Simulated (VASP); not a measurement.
Wanted: the native input for a VASP 6.6.1 run.

```yaml
Task: single point
Functional: PBE
Potentials_or_basis: VASP PAW PBE potentials, release 64 (Ni, O)
Cutoff: 600 eV
k_mesh: 10 × 10 × 10
Occupations: fermi-dirac, width 0.1 eV
Spin: collinear spin, ferromagnetic start
Starting_moments: "[2.0, 0.0] μB"
Dipole_correction: no
Further_INCAR_settings: ALGO = Normal; EDIFF = 1e-06; NBANDS = 19
```

The structure of NiO lies in POSCAR:

```
NiO
1.0
    0.0000000000      2.1013316300      2.1013316300
    2.1013316300      0.0000000000      2.1013316300
    2.1013316300      2.1013316300      0.0000000000
Ni O
1 1
Direct
    0.0000000000      0.0000000000      0.0000000000
    0.5000000000      0.5000000000      0.5000000000
```

These files were run (other wordings do the same):

INCAR

```
SYSTEM = NiO
ALGO     = Normal         ! electronic algorithm
EDIFF    = 1E-6           ! SCF threshold, eV
ENCUT    = 600            ! plane-wave cutoff, eV
GGA      = PE             ! functional
GGA_COMPAT= .FALSE.      
ISIF     = 2              ! what is computed and relaxed
ISMEAR   = -1             ! smearing method
ISPIN    = 2              ! spin polarisation
LASPH    = .TRUE.         ! aspherical terms in the spheres
LCHARG   = .TRUE.         ! write CHGCAR
LELF     = .TRUE.         ! ELF
LMAXMIX  = 4              ! l up to which the mixer works
LORBIT   = 11             ! projections on sites
LREAL    = .FALSE.        ! projectors in reciprocal space
LVHAR    = .TRUE.       
LWAVE    = .FALSE.        ! write WAVECAR
MAGMOM   = 2 0            ! initial moments
NBANDS   = 19             ! bands
NELM     = 200            ! most SCF steps
PREC     = Accurate       ! precision mode
SIGMA    = 0.1            ! smearing width, eV
```

KPOINTS

```
k-points
0
G
  10 10 10
  0 0 0
```

Potentials or basis: VASP PAW PBE potentials, release 64 (Ni, O).

Run with:

```sh
$ cat potpaw_PBE.64/Ni/POTCAR potpaw_PBE.64/O/POTCAR > POTCAR
$ mpirun -np 1 vasp_std > vasp.out
```

It gave:

```json
{
  "Pressure": "0.7 GPa",
  "Net moment": "1.68 μB per cell",
  "Site moments": "Ni +1.39; O +0.25 μB",
  "Valence electrons inside the program's atomic spheres": "Ni 8.96; O 4.96"
}
```

Caveat: a cell with one magnetic atom can't hold antiferromagnetic order, which such compounds often take.

Run time: 28 s on 1 thread of Intel Xeon 8481C, with other jobs on the host, peak memory 0.17 GiB.
